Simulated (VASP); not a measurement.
# Sb (Fm-3m) in VASP: single point with LDA

Aim: the single point of Sb with LDA.

Everything below comes from runs of VASP 6.6.1. Logs are shortened: lines on timing, memory, paths and dates and some standing lists are left out, and cuts for length are marked.

### 1 The cell of the first run

It takes space group Fm-3m (No. 225, cubic). Conventional cell: a = 7.302 Å, b = 7.302 Å, c = 7.302 Å, α = 90.00°, β = 90.00°, γ = 90.00°.

### 2 Single point, LDA

File INCAR:

```
SYSTEM = Sb
PREC = Accurate
ENCUT = 500
EDIFF = 1E-6
ISMEAR = 1
SIGMA = 0.1
LREAL = .FALSE.
LASPH = .TRUE.
NELM = 120
ALGO = Normal
ISIF = 2
LWAVE = .FALSE.
LCHARG = .FALSE.
GGA = CA
NBANDS = 8
GGA_COMPAT = .FALSE.
```

File KPOINTS:

```
regular mesh
0
G
  6 6 6
  0 0 0
```

File POSCAR:

```
Sb
1.0
    0.0000000000      3.6508170000      3.6508170000
    3.6508170000      0.0000000000      3.6508170000
    3.6508170000      3.6508170000      0.0000000000
Sb
1
Direct
    0.5000000000      0.5000000000      0.5000000000
```

Potentials or basis: VASP PAW LDA potentials, release 64 (Sb).

Run with:

```sh
$ cat potpaw_LDA.64/Sb/POTCAR > POTCAR
$ mpirun -np 1 vasp_std > vasp.out
```

OUTCAR:

```text
SYSTEM = Sb
   PREC = Accurate
   ENCUT = 500
   EDIFF = 1E-6
   ISMEAR = 1
   LREAL = .FALSE.
   LASPH = .TRUE.
   NELM = 120
   ISIF = 2
   GGA = CA

 ion  position               nearest neighbor table
   1  0.500  0.500  0.500-

  LATTYP: Found a face centered cubic cell.
 ALAT       =     7.3016340000

  Lattice vectors:

 A1 = (   0.0000000000,   3.6508170000,   3.6508170000)
 A2 = (   3.6508170000,   0.0000000000,   3.6508170000)
 A3 = (   3.6508170000,   3.6508170000,   0.0000000000)

Analysis of symmetry for initial positions (statically):
=====================================================================
 Subroutine PRICEL returns:
 Original cell was already a primitive cell.

 Routine SETGRP: Setting up the symmetry group for a
 face centered cubic supercell.

 Subroutine GETGRP returns: Found 48 space group operations
 (whereof 48 operations were pure point group operations)
 out of a pool of 48 trial point group operations.

The static configuration has the point symmetry O_h .

Analysis of symmetry for dynamics (positions and initial velocities):
=====================================================================
 Subroutine PRICEL returns:
 Original cell was already a primitive cell.

 Routine SETGRP: Setting up the symmetry group for a
 face centered cubic supercell.

 Subroutine GETGRP returns: Found 48 space group operations
 (whereof 48 operations were pure point group operations)
 out of a pool of 48 trial point group operations.

The dynamic configuration has the point symmetry O_h .

 Subroutine INISYM returns: Found 48 space group operations
 (whereof 48 operations are pure point group operations),
 and found     1 'primitive' translations

----------------------------------------------------------------------------------------

                                     Primitive cell

  volume of cell :      97.3196

  direct lattice vectors                    reciprocal lattice vectors
     0.000000000  3.650817000  3.650817000    -0.136955646  0.136955646  0.136955646
     3.650817000  0.000000000  3.650817000     0.136955646 -0.136955646  0.136955646
     3.650817000  3.650817000  0.000000000     0.136955646  0.136955646 -0.136955646

  length of vectors
     5.163034915  5.163034915  5.163034915     0.237214137  0.237214137  0.237214137

  position of ions in fractional coordinates (direct lattice)
     0.500000000  0.500000000  0.500000000

  ion indices of the primitive-cell ions
   primitive index   ion index
[... 67 lines left out ...]
   NSW    =      0    number of steps for IOM
   IBRION =     -1    ionic relax: 0-MD 1-quasi-New 2-CG
   NFREE  =      0    steps in history (QN), initial steepest desc. (CG)
   ISIF   =      2    stress and relaxation
   ISYM   =      2    0-nonsym 1-usesym 2-fastsym
   POTIM  = 0.5000    time-step for ionic-motion
   TEBEG  =    0.0;   TEEND  =   0.0 temperature during run
   PSTRESS=    0.0 pullay stress
   NELECT =       5.0000    total number of electrons
   NUPDOWN=      -1.0000    fix difference up-down
   EMIN   =  10.00;   EMAX   =-10.00  energy-range for DOS
   EFERMI =   0.00;   METHOD = LEGACY
   ISMEAR =     1;   SIGMA  =   0.10  broadening in eV -4-tet -1-fermi 0-gaus
   EFERMI_NEDOS =   21; number of points for ismear=-14 and -15
   IALGO  =     38    algorithm
   IMIX   =      4    mixing-type and parameters
     AMIX     =   0.40;   BMIX     =  1.00
     AMIX_MAG =   1.60;   BMIX_MAG =  1.00
  volume/ion in A,a.u.               =      97.32       656.74
  Fermi-wavevector in a.u.,A,eV,Ry     =   0.608599  1.150086  5.039504  0.370393
  Thomas-Fermi vector in A             =   1.663488
   LORBIT       =      0    0 simple, 1 ext, 2 COOP (PROOUT), +10 PAW based schemes
   GGA     = CA    functional components
   LHFCALC =     F    Hartree Fock is set to
   AEXX    =    0.0000 exact exchange contribution
   IVDW    =     0    specifies the selected vdW correction
   LEPSILON=     F    determine dielectric tensor
   LRPA    =     F    only Hartree local field effects (RPA)
 non-spin polarized calculation
 Methfessel and Paxton  Order N= 1 SIGMA  =   0.10
  energy-cutoff  :      500.00
  volume of cell :       97.32
 maximum number of plane-waves:      2497
 NGX is ok and might be reduce to    40
   NGX = 19   NGY = 19   NGZ = 19

 number of electron       5.0000000 magnetization

 Free energy of the ion-electron system (eV)
  ---------------------------------------------------
  ext. energy  EPLUGINS =         0.00000000
  ---------------------------------------------------
  free energy    TOTEN  =        -1.21500633 eV

  energy without entropy =       -1.21615314  energy(sigma->0) =       -1.21538860

 E-fermi :  -1.4974     XC(G=0):  -5.7345

 val. band max:       -1.5604784605   @ k =  -0.3333   0.5000   0.1667
 cond. band min:      -1.4920469163   @ k =   0.5000   0.5000   0.0000
 fundamental gap:      0.0684315442
 Fermi energy:        -1.4974033551

 k-point     1 :       0.0000    0.0000    0.0000
  band No.  band energies     occupation
      1      -9.9699      2.00000
      2      -0.9530     -0.00000
      3      -0.9530     -0.00000
      4      -0.9530     -0.00000
      5       1.9907      0.00000
      6       5.6911      0.00000
      7       5.6911      0.00000
      8       5.6911      0.00000
[... 155 lines left out ...]
 k-point    16 :      -0.3333    0.5000    0.1667
  band No.  band energies     occupation
      1      -9.7150      2.00000
      2      -2.1885      2.00000
      3      -1.7589      2.00136
      4      -1.5605      1.86667
      5       3.6237      0.00000
      6       4.3916      0.00000
      7       5.8860      0.00000
      8       6.3414      0.00000

------------------------ aborting loop because EDIFF is reached ----------------------------------------

  FORCE on cell =-STRESS in cart. coord.  units (eV):
  Direction    XX          YY          ZZ          XY          YZ          ZX
  --------------------------------------------------------------------------------------
  -------------------------------------------------------------------------------------
  Total       -2.1531650     -2.1531650     -2.1531650      0.0000000     -0.0000000     -0.0000000
  in kB      -35.4476708    -35.4476708    -35.4476708      0.0000000     -0.0000000     -0.0000000
  external PRESSURE =     -35.4476708 kB  Pullay stress =       0.0000000 kB

 VOLUME and BASIS-vectors are now :
 -----------------------------------------------------------------------------
  energy-cutoff  :      500.00
  volume of cell :       97.32
      direct lattice vectors                 reciprocal lattice vectors
     0.000000000  3.650817000  3.650817000    -0.136955646  0.136955646  0.136955646
     3.650817000  0.000000000  3.650817000     0.136955646 -0.136955646  0.136955646
     3.650817000  3.650817000  0.000000000     0.136955646  0.136955646 -0.136955646

 POSITION                                       TOTAL-FORCE (eV/Angst)
 -----------------------------------------------------------------------------------
      3.65082      3.65082      3.65082         0.000000      0.000000      0.000000
 -----------------------------------------------------------------------------------
    total drift:                               -0.000000     -0.000000      0.000000

  FREE ENERGIE OF THE ION-ELECTRON SYSTEM (eV)
  ---------------------------------------------------
  free  energy   TOTEN  =        -1.2150063339 eV

  energy  without entropy=       -1.2161531366  energy(sigma->0) =       -1.21538860
```

Run time: 17 s. Hardware: 1 thread of Intel Xeon 8259CL, shared host; peak memory 0.19 GiB.

Results:

```
Free energy : -1.2150 eV
Pressure    : -3.5 GPa
```

Caveat: spin-orbit coupling is left out, which moves the levels of the heavy elements.
